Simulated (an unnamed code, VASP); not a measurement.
## B in VASP and in the unnamed code

Contents of INCAR:

```
SYSTEM = B
PREC     = Accurate       ! precision mode
ENCUT    = 520            ! plane-wave cutoff, eV
EDIFF    = 1E-6           ! SCF threshold, eV
ISMEAR   = -1             ! smearing method
SIGMA    = 0.1            ! smearing width, eV
LREAL    = .False.        ! projectors in reciprocal space
LASPH    = .True.         ! aspherical terms in the spheres
NELM     = 60             ! most SCF steps
ALGO     = Normal         ! electronic algorithm
ISIF     = 2              ! what is computed and relaxed
LWAVE    = .False.        ! write WAVECAR
LCHARG   = .True.         ! write CHGCAR
GGA      = CA             ! functional
LELF     = .True.         ! ELF
LVHAR    = .True.       
NBANDS   = 12             ! bands
```

Contents of KPOINTS:

```
regular mesh
0
Gamma
  14 14 13
  0 0 0
```

File POSCAR:

```
B
1.0
    2.8308053026      0.0000000000      0.0000000000
   -1.4154026513      2.4515493052      0.0000000000
    0.0000000000      0.0000000000      2.7879806286
B
3
Direct
    0.0000000000      0.0000000000      0.0000000000
    0.3333333333      0.6666666667      0.5000000000
    0.6666666667      0.3333333333      0.5000000000
```

Input for the unnamed code:

```yaml
crystal:
  lattice:
    - [2.8308053026, 0.0, 0.0]
    - [-1.4154026513, 2.4515493052, 0.0]
    - [0.0, 0.0, 2.7879806286]
  atoms:
    - { symbol: B, position: [0.0, 0.0, 0.0] }
    - { symbol: B, position: [0.3333333333, 0.6666666667, 0.5] }
    - { symbol: B, position: [0.6666666667, 0.3333333333, 0.5] }
hamiltonian:
  xc: lda
  pseudopotentials:
    kind: paw
    paw:
      B: "pseudopotentials/B.paw"
basis:
  ecutwfc: 420
  fft_grid_basis: typed
kpoints:
  mp_grid: { grid: [14, 14, 13], shift: [0, 0, 0] }
magnetization:
  spin_polarized: false
scf:
  occupations: { method: fermi_dirac, width: 0.1 }
  lower_state_search: "off"
output:
  stress: true
```

Alike in both runs: task single point; functional LDA; k mesh 14 × 14 × 13; occupations fermi-dirac, width 0.1 eV; no spin polarisation.

|  | VASP | unnamed code |
| --- | --- | --- |
| version | VASP 6.6.1 | unnamed code |
| potentials or method | VASP PAW LDA potentials, release 64 (B), cutoff 520 eV | plane waves (420 eV) with PAW, scalar-relativistic |
| valence electrons in the cell | 9 | 9 |

The unnamed code gave:

| Quantity | Value |
| --- | --- |
| pressure (GPa) | 0.0 |
| traceless stress, the component that is largest in VASP (GPa) | -0.19 |

Problem. Which values does VASP return?

Solution. Pressure (GPa): 0.3; traceless stress, the component that is largest in VASP (GPa): -0.32.

LDA's correlation is that of Perdew and Zunger in VASP and of Perdew and Wang (1992) in the unnamed code.
